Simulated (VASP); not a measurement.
# WSeS in VASP: single point with PBEsol

Aim: the single point of WSeS with PBEsol.

All numbers are computed with VASP 6.6.1; they aren't measurements. Logs are shortened: lines on timing, memory, paths and dates and some standing lists are left out, and cuts for length are marked.

### 1 The cell of the first run

The cell holds a slab with vacuum, 3 atoms: a = 3.243 Å, b = 3.243 Å, c = 26.400 Å, α = 90.00°, β = 90.00°, γ = 120.00°.

### 2 Single point, PBEsol

The input, INCAR:

```
ALGO = Normal
DIPOL = 0.5 0.5 0.355
EDIFF = 1E-6
ENCUT = 400
GGA = PS
GGA_COMPAT = False
IDIPOL = 3
ISIF = 2
ISMEAR = 0
LASPH = True
LCHARG = False
LDIPOL = True
LREAL = False
LWAVE = False
NBANDS = 20
NELM = 120
NELMDL = -8
PREC = Accurate
SIGMA = 0.04
```

The input, KPOINTS:

```
k-points
0
Gamma
  12 12 1
```

The input, POSCAR:

```
WSeS
1.0
    3.2428197946      0.0000000000      0.0000000000
   -1.6214098973      2.8083643220      0.0000000000
    0.0000000000      0.0000000000     26.4000000000
S W Se
1 1 1
Direct
    0.6666666667      0.3333333333      0.2955973204
    0.3333333333      0.6666666667      0.3531875096
    0.6666666667      0.3333333333      0.4172825473
```

Potentials or basis: VASP PAW PBE potentials, release 64 (S, W_sv, Se).

Started as:

```
cat potpaw_PBE.64/S/POTCAR potpaw_PBE.64/W_sv/POTCAR potpaw_PBE.64/Se/POTCAR > POTCAR
mpirun -np 1 vasp_std > vasp.out
```

OUTCAR:

```text
EDIFF = 1E-6
   ENCUT = 400
   GGA = PS
   ISIF = 2
   ISMEAR = 0
   LASPH = True
   LREAL = False
   NELM = 120
   NELMDL = -8
   PREC = Accurate

 ion  position               nearest neighbor table
   1  0.667  0.333  0.296-   2 2.41   2 2.41   2 2.41
   2  0.333  0.667  0.353-   1 2.41   1 2.41   1 2.41   3 2.52   3 2.52   3 2.52
   3  0.667  0.333  0.417-   2 2.52   2 2.52   2 2.52

  LATTYP: Found a hexagonal cell.
 ALAT       =     3.2428197946
 C/A-ratio  =     8.1410629243

  Lattice vectors:

 A1 = (   3.2428197946,   0.0000000000,   0.0000000000)
 A2 = (  -1.6214098973,   2.8083643220,   0.0000000000)
 A3 = (   0.0000000000,   0.0000000000,  26.4000000000)

Analysis of symmetry for initial positions (statically):
=====================================================================
 Subroutine PRICEL returns:
 Original cell was already a primitive cell.

 Routine SETGRP: Setting up the symmetry group for a
 hexagonal supercell.

 Subroutine GETGRP returns: Found  6 space group operations
 (whereof  6 operations were pure point group operations)
 out of a pool of 24 trial point group operations.

The static configuration has the point symmetry C_3v.

Analysis of symmetry for dynamics (positions and initial velocities):
=====================================================================
 Subroutine PRICEL returns:
 Original cell was already a primitive cell.

 Routine SETGRP: Setting up the symmetry group for a
 hexagonal supercell.

 Subroutine GETGRP returns: Found  6 space group operations
 (whereof  6 operations were pure point group operations)
 out of a pool of 24 trial point group operations.

The dynamic configuration has the point symmetry C_3v.

 Subroutine INISYM returns: Found  6 space group operations
 (whereof  6 operations are pure point group operations),
 and found     1 'primitive' translations

----------------------------------------------------------------------------------------

                                     Primitive cell

  volume of cell :     240.4253

  direct lattice vectors                    reciprocal lattice vectors
     3.242819795  0.000000000  0.000000000     0.308373596  0.178039578  0.000000000
    -1.621409897  2.808364322  0.000000000     0.000000000  0.356079157  0.000000000
     0.000000000  0.000000000 26.400000000     0.000000000  0.000000000  0.037878788

  length of vectors
     3.242819795  3.242819795 26.400000000     0.356079157  0.356079157  0.037878788

  position of ions in fractional coordinates (direct lattice)
     0.666666667  0.333333333  0.295597320
     0.333333333  0.666666667  0.353187510
     0.666666667  0.333333333  0.417282547

  ion indices of the primitive-cell ions
   primitive index   ion index
                 1           1
                 2           2
                 3           3

----------------------------------------------------------------------------------------

 KPOINTS: k-points

Automatic generation of k-mesh.
 Grid dimensions read from file:
 generate k-points for:   12   12    1

 Generating k-lattice:

  Cartesian coordinates                     Fractional coordinates (reciprocal lattice)
     0.025697800  0.014836632  0.000000000     0.083333333 -0.000000000  0.000000000
     0.000000000  0.029673263  0.000000000     0.000000000  0.083333333  0.000000000
     0.000000000  0.000000000  0.037878788     0.000000000  0.000000000  1.000000000

  Length of vectors
     0.029673263  0.029673263  0.037878788

  Shift w.r.t. Gamma in fractional coordinates (k-lattice)
     0.000000000  0.000000000  0.000000000

 Subroutine IBZKPT returns following result:
 ===========================================

 Found     19 irreducible k-points:

 Following reciprocal coordinates:
            Coordinates               Weight
  0.000000  0.000000  0.000000      1.000000
  0.083333  0.000000  0.000000      6.000000
  0.166667  0.000000  0.000000      6.000000
  0.250000  0.000000  0.000000      6.000000
  0.333333  0.000000  0.000000      6.000000
  0.416667  0.000000  0.000000      6.000000
[... 11 lines left out ...]
  0.333333  0.250000  0.000000     12.000000
  0.333333  0.333333  0.000000      2.000000
   k-points           NKPTS =     19   k-points in BZ     NKDIM =     19   number of bands    NBANDS=     20
   number of dos      NEDOS =    301   number of ions     NIONS =      3
   total plane-waves  NPLWV = 103680
   dimension x,y,z NGX =    24 NGY =   24 NGZ =  180
   dimension x,y,z NGXF=    48 NGYF=   48 NGZF=  360
   ions per type =               1   1   1
   NGX,Y,Z   is equivalent  to a cutoff of  12.30, 12.30, 11.33 a.u.
   NGXF,Y,Z  is equivalent  to a cutoff of  24.61, 24.61, 22.67 a.u.
 SYSTEM =  unknown system
   PREC   = accura    normal or accurate (medium, high low for compatibility)
   ISTART =      0    job   : 0-new  1-cont  2-samecut
   ICHARG =      2    charge: 1-file 2-atom 10-const
   ISPIN  =      1    spin polarized calculation?
   LNONCOLLINEAR =      F non collinear calculations
   LSORBIT =      F    spin-orbit coupling
   LASPH  =      T    aspherical Exc in radial PAW
   ENCUT  =  400.0 eV  29.40 Ry    5.42 a.u.   5.29  5.29 43.05*2*pi/ulx,y,z
   NELM   =    120;   NELMIN=  2; NELMDL= -8     # of ELM steps
   EDIFF  = 0.1E-05   stopping-criterion for ELM
   LREAL  =      F    real-space projection
   EDIFFG = 0.1E-04   stopping-criterion for IOM
   NSW    =      0    number of steps for IOM
   IBRION =     -1    ionic relax: 0-MD 1-quasi-New 2-CG
   NFREE  =      0    steps in history (QN), initial steepest desc. (CG)
   ISIF   =      2    stress and relaxation
   ISYM   =      2    0-nonsym 1-usesym 2-fastsym
   POTIM  = 0.5000    time-step for ionic-motion
   TEBEG  =    0.0;   TEEND  =   0.0 temperature during run
   PSTRESS=    0.0 pullay stress
   NELECT =      26.0000    total number of electrons
   NUPDOWN=      -1.0000    fix difference up-down
   EMIN   =  10.00;   EMAX   =-10.00  energy-range for DOS
   EFERMI =   0.00;   METHOD = LEGACY
   ISMEAR =     0;   SIGMA  =   0.04  broadening in eV -4-tet -1-fermi 0-gaus
   EFERMI_NEDOS =   21; number of points for ismear=-14 and -15
   IALGO  =     38    algorithm
   IMIX   =      4    mixing-type and parameters
     AMIX     =   0.40;   BMIX     =  1.00
     AMIX_MAG =   1.60;   BMIX_MAG =  1.00
  volume/ion in A,a.u.               =      80.14       540.82
  Fermi-wavevector in a.u.,A,eV,Ry     =   0.779960  1.473911  8.276944  0.608338
  Thomas-Fermi vector in A             =   1.883173
   LORBIT       =      0    0 simple, 1 ext, 2 COOP (PROOUT), +10 PAW based schemes
   GGA     = PS    functional components
   LHFCALC =     F    Hartree Fock is set to
   AEXX    =    0.0000 exact exchange contribution
   IVDW    =     0    specifies the selected vdW correction
   LEPSILON=     F    determine dielectric tensor
   LRPA    =     F    only Hartree local field effects (RPA)
 non-spin polarized calculation
 Gauss-broadening in eV      SIGMA  =   0.04
  energy-cutoff  :      400.00
  volume of cell :      240.43
 maximum number of plane-waves:      4407
 NGX is ok and might be reduce to    24
   NGX = 11   NGY = 11   NGZ = 87

 dipolmoment           0.000000      0.000000      0.000017 electrons x Angstroem

 number of electron      26.0000006 magnetization

 dipolmoment           0.000000      0.000000     -0.033620 electrons x Angstroem

 Free energy of the ion-electron system (eV)
  ---------------------------------------------------
  ext. energy  EPLUGINS =         0.00000000
  ---------------------------------------------------
  free energy    TOTEN  =       -24.20259702 eV

  energy without entropy =      -24.20259702  energy(sigma->0) =      -24.20259702

 E-fermi :  -2.4214     XC(G=0):  -2.9882

 val. band max:       -2.7199333788   @ k =   0.3333   0.3333   0.0000
 cond. band min:      -1.0414585004   @ k =   0.3333   0.3333   0.0000
 fundamental gap:      1.6784748784
 Fermi energy:        -2.4214330097

 k-point     1 :       0.0000    0.0000    0.0000
  band No.  band energies     occupation
      1     -76.6490      2.00000
      2     -40.8958      2.00000
      3     -40.7593      2.00000
      4     -40.7593      2.00000
      5     -17.5303      2.00000
      6     -15.9482      2.00000
[... 12 lines left out ...]
     19       2.4862      0.00000
     20       2.7791      0.00000

 k-point     2 :       0.0833    0.0000    0.0000
  band No.  band energies     occupation
      1     -76.6481      2.00000
      2     -40.8924      2.00000
      3     -40.7782      2.00000
      4     -40.7638      2.00000
      5     -17.4208      2.00000
      6     -15.9006      2.00000
[... 12 lines left out ...]
     19       2.7726      0.00000
     20       2.9137      0.00000

 k-point     3 :       0.1667    0.0000    0.0000
  band No.  band energies     occupation
      1     -76.6458      2.00000
      2     -40.8828      2.00000
      3     -40.8294      2.00000
      4     -40.7758      2.00000
      5     -17.1074      2.00000
      6     -15.7655      2.00000
[... 12 lines left out ...]
     19       3.2726      0.00000
     20       3.3070      0.00000

 k-point     4 :       0.2500    0.0000    0.0000
  band No.  band energies     occupation
      1     -76.6425      2.00000
      2     -40.8986      2.00000
      3     -40.8698      2.00000
      4     -40.7921      2.00000
      5     -16.6377      2.00000
      6     -15.5669      2.00000
[... 12 lines left out ...]
     19       3.8322      0.00000
     20       3.9473      0.00000

 k-point     5 :       0.3333    0.0000    0.0000
  band No.  band energies     occupation
      1     -76.6393      2.00000
      2     -40.9670      2.00000
      3     -40.8567      2.00000
      4     -40.8084      2.00000
      5     -16.1003      2.00000
      6     -15.3479      2.00000
[... 12 lines left out ...]
     19       4.1156      0.00000
     20       4.5339      0.00000

 k-point     6 :       0.4167    0.0000    0.0000
  band No.  band energies     occupation
      1     -76.6370      2.00000
      2     -41.0165      2.00000
      3     -40.8472      2.00000
      4     -40.8202      2.00000
      5     -15.6421      2.00000
      6     -15.1702      2.00000
[... 12 lines left out ...]
     19       4.4810      0.00000
     20       4.7399      0.00000

 k-point     7 :       0.5000    0.0000    0.0000
  band No.  band energies     occupation
      1     -76.6361      2.00000
      2     -41.0345      2.00000
      3     -40.8437      2.00000
      4     -40.8246      2.00000
      5     -15.4552      2.00000
      6     -15.0998      2.00000
[... 12 lines left out ...]
     19       4.7066      0.00000
     20       4.8985      0.00000
[... 162 lines left out ...]
 k-point    15 :       0.3333    0.1667    0.0000
  band No.  band energies     occupation
      1     -76.6361      2.00000
      2     -41.0002      2.00000
      3     -40.8600      2.00000
      4     -40.8437      2.00000
      5     -15.4825      2.00000
      6     -15.0882      2.00000
[... 12 lines left out ...]
     19       5.1137      0.00000
     20       5.6567      0.00000

 k-point    16 :       0.4167    0.1667    0.0000
  band No.  band energies     occupation
      1     -76.6354      2.00000
      2     -41.0121      2.00000
      3     -40.8675      2.00000
      4     -40.8406      2.00000
      5     -15.3188      2.00000
      6     -15.0217      2.00000
[... 12 lines left out ...]
     19       5.5808      0.00000
     20       6.0846      0.00000

 k-point    17 :       0.2500    0.2500    0.0000
  band No.  band energies     occupation
      1     -76.6361      2.00000
      2     -40.9839      2.00000
      3     -40.8766      2.00000
      4     -40.8437      2.00000
      5     -15.4914      2.00000
      6     -15.0843      2.00000
[... 12 lines left out ...]
     19       5.0831      0.00000
     20       5.4393      0.00000

 k-point    18 :       0.3333    0.2500    0.0000
  band No.  band energies     occupation
      1     -76.6349      2.00000
      2     -40.9873      2.00000
      3     -40.9042      2.00000
      4     -40.8389      2.00000
      5     -15.2397      2.00000
      6     -14.9744      2.00000
[... 12 lines left out ...]
     19       4.7517      0.00000
     20       6.1434      0.00000

 k-point    19 :       0.3333    0.3333    0.0000
  band No.  band energies     occupation
      1     -76.6345      2.00000
      2     -40.9661      2.00000
      3     -40.9369      2.00000
      4     -40.8371      2.00000
      5     -15.1495      2.00000
      6     -14.9290      2.00000
[... 12 lines left out ...]
     19       4.0776      0.00000
     20       6.4493      0.00000

------------------------ aborting loop because EDIFF is reached ----------------------------------------

 vacuum level on the upper side and lower side of the slab       (xc-potential included)        -0.335         0.318

  FORCE on cell =-STRESS in cart. coord.  units (eV):
  Direction    XX          YY          ZZ          XY          YZ          ZX
  --------------------------------------------------------------------------------------
  -------------------------------------------------------------------------------------
  Total       -0.9378847     -0.9378847      0.1271218      0.0000000      0.0000000      0.0000000
  in kB       -6.2499974     -6.2499974      0.8471309      0.0000000      0.0000000      0.0000000
  external PRESSURE =      -3.8842880 kB  Pullay stress =       0.0000000 kB

 VOLUME and BASIS-vectors are now :
 -----------------------------------------------------------------------------
  energy-cutoff  :      400.00
  volume of cell :      240.43
      direct lattice vectors                 reciprocal lattice vectors
     3.242819795  0.000000000  0.000000000     0.308373596  0.178039578  0.000000000
    -1.621409897  2.808364322  0.000000000     0.000000000  0.356079157  0.000000000
     0.000000000  0.000000000 26.400000000     0.000000000  0.000000000  0.037878788

 POSITION                                       TOTAL-FORCE (eV/Angst)
 -----------------------------------------------------------------------------------
      1.62141      0.93612      7.80377         0.000000     -0.000000     -0.022364
     -0.00000      1.87224      9.32415        -0.000000      0.000000     -0.047899
      1.62141      0.93612     11.01626         0.000000     -0.000000      0.070264
 -----------------------------------------------------------------------------------
    total drift:                                0.000000      0.000000     -0.000175

  FREE ENERGIE OF THE ION-ELECTRON SYSTEM (eV)
  ---------------------------------------------------
  free  energy   TOTEN  =       -24.2025970220 eV

  energy  without entropy=      -24.2025970220  energy(sigma->0) =      -24.20259702

 vacuum level on the upper side and lower side of the slab         2.428         3.098
```

Run time: 4.7 min. Hardware: 1 thread of Intel Xeon 8481C, shared host; peak memory 0.33 GiB.

What came out:

| Item | Value |
| --- | --- |
| Free energy | -24.2026 eV |
| Largest force | 0.070 eV/Å |
| Band gap on the k mesh | 1.68 eV |

Forces in eV/Å, atoms in the order of the input:
```
S    0.000  0.000 -0.022
W    0.000  0.000 -0.048
Se   0.000  0.000  0.070
```

Caveat: the PAW data sets were made with another functional, which shifts forces and pressure a little; spin-orbit coupling is left out, which moves the levels of the heavy elements.
